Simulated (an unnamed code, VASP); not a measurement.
# One calculation of NbN, two programs

```
Nb N
1.0
     3.11495    0.00000    0.00000
    -1.55748    2.69763    0.00000
     0.00000    0.00000   19.26447
Nb N
2 2
Direct
  0.33333 0.66667 0.32518
  0.66667 0.33333 0.20764
  0.00000 0.00000 0.26641
  0.77778 0.22222 0.45547
```

Alike in both runs: task single point; functional PBE; dispersion D3(BJ); k mesh 9 × 9 × 1; occupations gaussian, width 0.1 eV; collinear spin.

```csv
,VASP,unnamed code
version,VASP 6.6.1,unnamed code
potentials or method,"VASP PAW PBE potentials, release 64 (Nb_sv, N), cutoff 520 eV","scalar-relativistic, plane waves, PAW"
valence electrons in the cell,36,36
```

```tsv
	VASP	unnamed code	unnamed code less VASP
gap on the k mesh at the Fermi level (eV)	none	none	-
rms of the force components (eV/Å)	0.956	0.949	-0.0070
net moment per atom (μB)	0.46	0.46	0.000
size of the moment on the site where the two differ most (μB)	1.46	2.03	+0.572
```

Site moments also hang on the region over which each program counts them. Atom by atom the forces differ by 0.010 eV/Å (rms over components). A gap of «none» marks a metal or a gap that the smearing closes.

Run times:

- unnamed code: 53 s of wall time on 1 thread of an Arm Neoverse N1, started by `dft run input.yaml --threads 1 --pin off --max-ram 3072MiB --backend cpu --events-out ev --progress --plain --runs-dir out`.

Each time is that of a single run on a host shared with other jobs, which can slow it. A run may also have computed things that aren't shown. The unnamed code was a development build.
